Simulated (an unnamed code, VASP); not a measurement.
**Two plane-wave programs on Ir**

```
CELL_PARAMETERS angstrom
2.74556 0.00000 0.00000
-1.37278 2.37772 0.00000
0.00000 0.00000 4.45261
ATOMIC_POSITIONS crystal
Ir 0.33333 0.66667 0.25000
Ir 0.66667 0.33333 0.75000
```

Alike in both runs: task relaxation of cell and atoms; functional PBE; k mesh 18 × 18 × 10; occupations gaussian, width 0.1 eV; no spin polarisation.

|  | VASP | unnamed code |
| --- | --- | --- |
| version | VASP 6.6.1 | unnamed code |
| potentials or method | VASP PAW PBE potentials, release 64 (Ir) | scalar-relativistic, plane waves, PAW |
| plane-wave cutoff (eV) | 600 | 420 |
| valence electrons in the cell | 18 | 34 |

The unnamed code gave:

- gap on the k mesh at the Fermi level, each at its own relaxed structure (eV): none
- relaxed volume (Å³/atom): 14.56
- relaxed length of the cell vector where the two differ most in proportion (Å): 2.748

Question: Which values does VASP return?

Answer: gap on the k mesh at the Fermi level, each at its own relaxed structure (eV): none; relaxed volume (Å³/atom): 14.59; relaxed length of the cell vector where the two differ most in proportion (Å): 2.750.

A gap of «none» marks a metal or a gap that the smearing closes. VASP's potentials hold 18 valence electrons a cell and the unnamed code's 34, so a difference there can come from the potentials and not from the codes.

Neither program's run includes spin-orbit coupling.

Cost of the runs:

|  | VASP | unnamed code |
| --- | --- | --- |
| wall time | not given | 41 s |
| run on | 1 core | 1 thread |
| processor | AMD EPYC 7R43 (Zen 3) | not recorded |
| launch command | `mpirun -np 1 vasp_std > vasp.out` | `dft run input.yaml --threads 1 --pin off --max-ram 1331MiB --backend cpu --events-out ev --progress --plain --runs-dir out` |

Each time is that of a single run on a shared host, so it is rough. The unnamed code's time covers its whole relaxation, of 4 steps. The unnamed code was a development build. These times show the scale of the cost.
